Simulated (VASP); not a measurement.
# O2 in VASP: notebook, part 2 of 2

VASP 6.6.1. Earlier steps stand in the parts before.

### Step 3. Single point, LDA, collinear spin, ferromagnetic start

INCAR reads:

```
ALGO = Normal
EDIFF = 1E-6
ENCUT = 520
GGA = CA
ISIF = 2
ISMEAR = -1
ISPIN = 2
LASPH = True
LCHARG = False
LORBIT = 11
LREAL = False
LWAVE = False
MAGMOM = 1 1
NBANDS = 17
NELM = 150
PREC = Accurate
SIGMA = 0.01
```

KPOINTS reads:

```
k-points
0
Gamma
  1 1 1
```

POSCAR reads:

```
O
1.0
   12.0000000000      0.0000000000      0.0000000000
    0.0000000000     12.3000000000      0.0000000000
    0.0000000000      0.0000000000     12.6000000000
O
2
Direct
    0.5000000000      0.5000000000      0.4523849040
    0.5000000000      0.5000000000      0.5476150960
```

Potentials or basis: VASP PAW LDA potentials, release 64 (O).

Command:

```
$ cat potpaw_LDA.64/O/POTCAR > POTCAR
$ mpirun -np 1 vasp_gam > vasp.out
```

OUTCAR:

```text
EDIFF = 1E-6
   ENCUT = 520
   GGA = CA
   ISIF = 2
   ISMEAR = -1
   ISPIN = 2
   LASPH = True
   LORBIT = 11
   LREAL = False
   NELM = 150
   PREC = Accurate

 ion  position               nearest neighbor table
   1  0.500  0.500  0.452-   2 1.20
   2  0.500  0.500  0.548-   1 1.20

  LATTYP: Found a simple orthorhombic cell.
 ALAT       =    12.0000000000
 B/A-ratio  =     1.0250000000
 C/A-ratio  =     1.0500000000

  Lattice vectors:

 A1 = (  12.0000000000,   0.0000000000,   0.0000000000)
 A2 = (   0.0000000000,  12.3000000000,   0.0000000000)
 A3 = (   0.0000000000,   0.0000000000,  12.6000000000)

Analysis of symmetry for initial positions (statically):
=====================================================================
 Subroutine PRICEL returns:
 Original cell was already a primitive cell.

 Routine SETGRP: Setting up the symmetry group for a
 simple orthorhombic supercell.

 Subroutine GETGRP returns: Found  8 space group operations
 (whereof  8 operations were pure point group operations)
 out of a pool of  8 trial point group operations.

The static configuration has the point symmetry D_2h.

Analysis of symmetry for dynamics (positions and initial velocities):
=====================================================================
 Subroutine PRICEL returns:
 Original cell was already a primitive cell.

 Routine SETGRP: Setting up the symmetry group for a
 simple orthorhombic supercell.

 Subroutine GETGRP returns: Found  8 space group operations
 (whereof  8 operations were pure point group operations)
 out of a pool of  8 trial point group operations.

The dynamic configuration has the point symmetry D_2h.

Analysis of structural, dynamic, and magnetic symmetry:
=====================================================================
 Subroutine PRICEL returns:
 Original cell was already a primitive cell.

 Routine SETGRP: Setting up the symmetry group for a
 simple orthorhombic supercell.

 Subroutine GETGRP returns: Found  8 space group operations
 (whereof  8 operations were pure point group operations)
 out of a pool of  8 trial point group operations.

The overall configuration has the point symmetry D_2h.

 Subroutine INISYM returns: Found  8 space group operations
 (whereof  8 operations are pure point group operations),
 and found     1 'primitive' translations

----------------------------------------------------------------------------------------

                                     Primitive cell

  volume of cell :    1859.7600

  direct lattice vectors                    reciprocal lattice vectors
    12.000000000  0.000000000  0.000000000     0.083333333  0.000000000  0.000000000
     0.000000000 12.300000000  0.000000000     0.000000000  0.081300813  0.000000000
     0.000000000  0.000000000 12.600000000     0.000000000  0.000000000  0.079365079

  length of vectors
    12.000000000 12.300000000 12.600000000     0.083333333  0.081300813  0.079365079

  position of ions in fractional coordinates (direct lattice)
     0.500000000  0.500000000  0.452384904
     0.500000000  0.500000000  0.547615096

  ion indices of the primitive-cell ions
   primitive index   ion index
                 1           1
                 2           2

----------------------------------------------------------------------------------------

 KPOINTS: k-points

Automatic generation of k-mesh.
 Grid dimensions read from file:
 generate k-points for:    1    1    1

 Generating k-lattice:

  Cartesian coordinates                     Fractional coordinates (reciprocal lattice)
     0.083333333  0.000000000  0.000000000     1.000000000  0.000000000  0.000000000
     0.000000000  0.081300813  0.000000000     0.000000000  1.000000000  0.000000000
     0.000000000  0.000000000  0.079365079     0.000000000  0.000000000  1.000000000

  Length of vectors
     0.083333333  0.081300813  0.079365079

  Shift w.r.t. Gamma in fractional coordinates (k-lattice)
     0.000000000  0.000000000  0.000000000

 Subroutine IBZKPT returns following result:
 ===========================================

 Found      1 irreducible k-points:

 Following reciprocal coordinates:
            Coordinates               Weight
  0.000000  0.000000  0.000000      1.000000
   k-points           NKPTS =      1   k-points in BZ     NKDIM =      1   number of bands    NBANDS=     17
   number of dos      NEDOS =    301   number of ions     NIONS =      2
   total plane-waves  NPLWV = 829440
   dimension x,y,z NGX =    90 NGY =   96 NGZ =   96
   dimension x,y,z NGXF=   180 NGYF=  192 NGZF=  192
   ions per type =               2
   NGX,Y,Z   is equivalent  to a cutoff of  12.47, 12.98, 12.67 a.u.
   NGXF,Y,Z  is equivalent  to a cutoff of  24.94, 25.95, 25.33 a.u.
 SYSTEM =  unknown system
   PREC   = accura    normal or accurate (medium, high low for compatibility)
   ISTART =      0    job   : 0-new  1-cont  2-samecut
   ICHARG =      2    charge: 1-file 2-atom 10-const
   ISPIN  =      2    spin polarized calculation?
   LNONCOLLINEAR =      F non collinear calculations
   LSORBIT =      F    spin-orbit coupling
   LASPH  =      T    aspherical Exc in radial PAW
   ENCUT  =  520.0 eV  38.22 Ry    6.18 a.u.  22.31 22.87 23.43*2*pi/ulx,y,z
   NELM   =    150;   NELMIN=  2; NELMDL= -5     # of ELM steps
   EDIFF  = 0.1E-05   stopping-criterion for ELM
   LREAL  =      F    real-space projection
   EDIFFG = 0.1E-04   stopping-criterion for IOM
   NSW    =      0    number of steps for IOM
   IBRION =     -1    ionic relax: 0-MD 1-quasi-New 2-CG
   NFREE  =      0    steps in history (QN), initial steepest desc. (CG)
   ISIF   =      2    stress and relaxation
   ISYM   =      2    0-nonsym 1-usesym 2-fastsym
   POTIM  = 0.5000    time-step for ionic-motion
   TEBEG  =    0.0;   TEEND  =   0.0 temperature during run
   PSTRESS=    0.0 pullay stress
   NELECT =      12.0000    total number of electrons
   NUPDOWN=      -1.0000    fix difference up-down
   EMIN   =  10.00;   EMAX   =-10.00  energy-range for DOS
   EFERMI =   0.00;   METHOD = LEGACY
   ISMEAR =    -1;   SIGMA  =   0.01  broadening in eV -4-tet -1-fermi 0-gaus
   EFERMI_NEDOS =   21; number of points for ismear=-14 and -15
   IALGO  =     38    algorithm
   IMIX   =      4    mixing-type and parameters
     AMIX     =   0.40;   BMIX     =  1.00
     AMIX_MAG =   1.60;   BMIX_MAG =  1.00
  volume/ion in A,a.u.               =     929.88      6275.14
  Fermi-wavevector in a.u.,A,eV,Ry     =   0.304778  0.575946  1.263836  0.092889
  Thomas-Fermi vector in A             =   1.177187
   LORBIT       =     11    0 simple, 1 ext, 2 COOP (PROOUT), +10 PAW based schemes
   GGA     = CA    functional components
   LHFCALC =     F    Hartree Fock is set to
   AEXX    =    0.0000 exact exchange contribution
   IVDW    =     0    specifies the selected vdW correction
   LEPSILON=     F    determine dielectric tensor
   LRPA    =     F    only Hartree local field effects (RPA)
 spin polarized calculation
  energy-cutoff  :      520.00
  volume of cell :     1859.76
 maximum number of plane-waves:     25042
 NGX is ok and might be reduce to    90

 number of electron      11.9999999 magnetization       1.9999999

 Free energy of the ion-electron system (eV)
  ---------------------------------------------------
  ext. energy  EPLUGINS =         0.00000000
  ---------------------------------------------------
  free energy    TOTEN  =       -10.45805223 eV

  energy without entropy =      -10.45805223  energy(sigma->0) =      -10.45805223

 E-fermi :  -6.4887     XC(G=0):  -0.3064

 val. band max:       -6.7711679961   @ k =   0.0000   0.0000   0.0000
 cond. band min:      -4.8061321564   @ k =   0.0000   0.0000   0.0000
 fundamental gap:      1.9650358397
 Fermi energy:        -6.4887307471

 spin component 1

 k-point     1 :       0.0000    0.0000    0.0000
  band No.  band energies     occupation
      1     -33.2413      1.00000
      2     -20.1223      1.00000
      3     -13.7382      1.00000
      4     -13.7382      1.00000
      5     -13.7228      1.00000
      6      -6.7712      1.00000
[... 9 lines left out ...]
     16       1.6990      0.00000
     17       1.7225      0.00000
 Fermi energy:        -6.4887307471

 spin component 2

 k-point     1 :       0.0000    0.0000    0.0000
  band No.  band energies     occupation
      1     -32.0239      1.00000
      2     -18.5025      1.00000
      3     -12.6268      1.00000
      4     -12.0927      1.00000
      5     -12.0927      1.00000
      6      -4.8061      0.00000
[... 9 lines left out ...]
     16       1.7299      0.00000
     17       1.7542      0.00000

------------------------ aborting loop because EDIFF is reached ----------------------------------------

  FORCE on cell =-STRESS in cart. coord.  units (eV):
  Direction    XX          YY          ZZ          XY          YZ          ZX
  --------------------------------------------------------------------------------------
  -------------------------------------------------------------------------------------
  Total       -0.0696364     -0.0693020      2.0516176      0.0000000      0.0000000      0.0000000
  in kB       -0.0599915     -0.0597035      1.7674621      0.0000000      0.0000000      0.0000000
  external PRESSURE =       0.5492557 kB  Pullay stress =       0.0000000 kB

 VOLUME and BASIS-vectors are now :
 -----------------------------------------------------------------------------
  energy-cutoff  :      520.00
  volume of cell :     1859.76
      direct lattice vectors                 reciprocal lattice vectors
    12.000000000  0.000000000  0.000000000     0.083333333  0.000000000  0.000000000
     0.000000000 12.300000000  0.000000000     0.000000000  0.081300813  0.000000000
     0.000000000  0.000000000 12.600000000     0.000000000  0.000000000  0.079365079

 POSITION                                       TOTAL-FORCE (eV/Angst)
 -----------------------------------------------------------------------------------
      6.00000      6.15000      5.70005         0.000000      0.000000     -1.777418
      6.00000      6.15000      6.89995         0.000000      0.000000      1.777418
 -----------------------------------------------------------------------------------
    total drift:                                0.000000     -0.000000      0.000000

  FREE ENERGIE OF THE ION-ELECTRON SYSTEM (eV)
  ---------------------------------------------------
  free  energy   TOTEN  =       -10.4580522327 eV

  energy  without entropy=      -10.4580522327  energy(sigma->0) =      -10.45805223

 total charge

# of ion       s       p       d       tot
------------------------------------------
    1        1.602   3.321   0.000   4.924
    2        1.602   3.321   0.000   4.924
--------------------------------------------------
tot          3.205   6.643   0.000   9.848

 magnetization (x)

# of ion       s       p       d       tot
------------------------------------------
    1        0.008   0.795   0.000   0.803
    2        0.008   0.795   0.000   0.803
--------------------------------------------------
tot          0.016   1.590   0.000   1.606
```

OSZICAR:

```text
N       E                     dE             d eps       ncg     rms          rms(c)
DAV:   1     0.138248470268E+03    0.13825E+03   -0.25433E+03    84   0.367E+02
DAV:   2     0.375551125359E+02   -0.10069E+03   -0.98269E+02   119   0.636E+01
[... 15 lines left out ...]
DAV:  18    -0.104580279299E+02   -0.26894E-04   -0.58887E-07    70   0.229E-03    0.486E-04
DAV:  19    -0.104580432975E+02   -0.15368E-04   -0.41731E-07    70   0.186E-03    0.234E-04
DAV:  20    -0.104580475144E+02   -0.42169E-05   -0.65287E-08    70   0.740E-04    0.176E-04
DAV:  21    -0.104580508335E+02   -0.33192E-05   -0.42965E-08    70   0.606E-04    0.125E-04
DAV:  22    -0.104580518683E+02   -0.10348E-05   -0.61571E-09    70   0.274E-04    0.579E-05
DAV:  23    -0.104580522327E+02   -0.36438E-06    0.28775E-09    70   0.128E-04
   1 F= -.10458052E+02 E0= -.10458052E+02  d E =-.316567E-12  mag=     2.0000
```

It took 2.5 min on 1 thread of Intel Xeon 8481C, shared host; peak memory 1 GiB.

Results:

* Free energy: -10.4581 eV
* Largest force: 1.777 eV/Å
* Gap between the frontier levels: 1.97 eV
* Net moment: 2.00 μB per cell
* Site moments: O +0.80 μB
* Valence electrons inside the program's atomic spheres: O 4.92

Forces in eV/Å, atoms in the order of the input:
```
O    0.000  0.000 -1.777
O    0.000  0.000  1.777
```

Levels at points of the mesh, in eV from the valence-band top:
Spin up:
```csv
k point,band 3,band 4,band 5,band 6,band 7,band 8,band 9,band 10,band 11,band 12
"(0.00, 0.00, 0.00)",-6.97,-6.97,-6.95,0.00,0.00,6.59,7.43,7.44,7.59,7.63
```
Spin down:
| k point | band 3 | band 4 | band 5 | band 6 | band 7 | band 8 |
| --- | --- | --- | --- | --- | --- | --- |
| (0.00, 0.00, 0.00) | -5.86 | -5.32 | -5.32 | 1.97 | 1.97 | 6.62 |

Caveat: the standard files for N, O and F lose accuracy on very short bonds.

### Step 4. Single point, LDA, collinear spin, ferromagnetic start

INCAR reads:

```
PREC     = Accurate       # precision mode
ENCUT    = 520            # plane-wave cutoff, eV
EDIFF    = 1E-7           # SCF threshold, eV
ISMEAR   = -1             # smearing method
SIGMA    = 0.01           # smearing width, eV
LREAL    = False          # projectors in reciprocal space
LASPH    = True           # aspherical terms in the spheres
NELM     = 150            # most SCF steps
ALGO     = Normal         # electronic algorithm
ISIF     = 2              # what is computed and relaxed
LWAVE    = False          # write WAVECAR
LCHARG   = False          # write CHGCAR
ISPIN    = 2              # spin polarisation
MAGMOM   = 0.545 0.545    # initial moments
LORBIT   = 11             # projections on sites
NBANDS   = 17             # bands
```

KPOINTS reads:

```
regular mesh
0
Gamma
  1 1 1
```

POSCAR is that of step 3.

Command:

```
$ cat potpaw_LDA.64/O/POTCAR > POTCAR
$ mpirun -np 1 vasp_gam > vasp.out
```

Wall time 3 min (1 thread of Intel Xeon 8481C, shared host); peak memory 1 GiB.

It converged, with:

* Free energy: -10.4581 eV
* Largest force: 1.777 eV/Å
* Gap between the frontier levels: 1.97 eV
* Net moment: 2.00 μB per cell
* Site moments: O +0.80 μB
* Valence electrons inside the program's atomic spheres: O 4.92

Forces in eV/Å, atoms in the order of the input:
```
O    0.000  0.000 -1.777
O    0.000  0.000  1.777
```

Levels at points of the mesh, in eV from the valence-band top:
Spin up:
| k point | band 3 | band 4 | band 5 | band 6 | band 7 | band 8 | band 9 | band 10 | band 11 | band 12 |
| --- | --- | --- | --- | --- | --- | --- | --- | --- | --- | --- |
| (0.00, 0.00, 0.00) | -6.97 | -6.97 | -6.95 | 0.00 | 0.00 | 6.59 | 7.44 | 7.44 | 7.59 | 7.63 |
Spin down:
```csv
k point,band 2,band 3,band 4,band 5,band 6,band 7,band 8,band 9
"(0.00, 0.00, 0.00)",-11.73,-5.86,-5.32,-5.32,1.97,1.97,6.63,7.49
```

Caveat: the standard files for N, O and F lose accuracy on very short bonds.

### Step 5. Relaxation of the atoms, LDA, collinear spin, ferromagnetic start

INCAR reads:

```
SYSTEM = O
  PREC = Accurate
  ENCUT = 520
  EDIFF = 1E-7
  ISMEAR = -1
  SIGMA = 0.01
  LREAL = .False.
  LASPH = .True.
  NELM = 150
  ALGO = Normal
  ISIF = 2
  LWAVE = .False.
  LCHARG = .False.
  ISPIN = 2
  MAGMOM = 1 1
  LORBIT = 11
  GGA = CA
  IBRION = 2
  NSW = 80
  EDIFFG = -0.01
```

KPOINTS reads:

```
Automatic mesh
0
Gamma
  1 1 1
  0 0 0
```

POSCAR reads:

```
O
1.0
   12.0000000000      0.0000000000      0.0000000000
    0.0000000000     12.3000000000      0.0000000000
    0.0000000000      0.0000000000     12.6000000000
O
2
Direct
    0.5000000000      0.5000000000      0.4515873016
    0.5000000000      0.5000000000      0.5484126984
```

Command:

```
$ cat potpaw_LDA.64/O/POTCAR > POTCAR
$ mpirun -np 1 vasp_gam > vasp.out
```

Run time: 5.1 min. Hardware: 1 thread of Intel Xeon 8481C, shared host; peak memory 1.1 GiB.

The run converged. Its results:

- Free energy: -10.4763 eV
- Energy gained by relaxing: 0.0 meV/atom
- Ionic steps: 3
- Gap between the frontier levels: 1.97 eV
- Net moment: 2.00 μB per cell
- Site moments: O +0.81 μB
- Valence electrons inside the program's atomic spheres: O 4.89

Final structure:
```
O
1.0
    12.00000    0.00000    0.00000
     0.00000   12.30000    0.00000
     0.00000    0.00000   12.60000
O
2
Cartesian
  6.0000 6.1500 5.6895
  6.0000 6.1500 6.9105
```

Levels at points of the mesh, in eV from the valence-band top:
Spin up:
```csv
k point,band 5,band 6,band 7,band 8,band 9,band 10
"(0.00, 0.00, 0.00)",-6.60,0.00,0.00,6.76,7.57,7.61
```
Spin down:
```
           k point  band 1  band 2  band 3  band 4  band 5  band 6  band 7  band 8  band 9  band 10
(0.00, 0.00, 0.00)  -24.61  -11.73   -5.65   -4.96   -4.96    1.97    1.97    6.80    7.66     7.66
```

Caveat: the standard files for N, O and F lose accuracy on very short bonds.
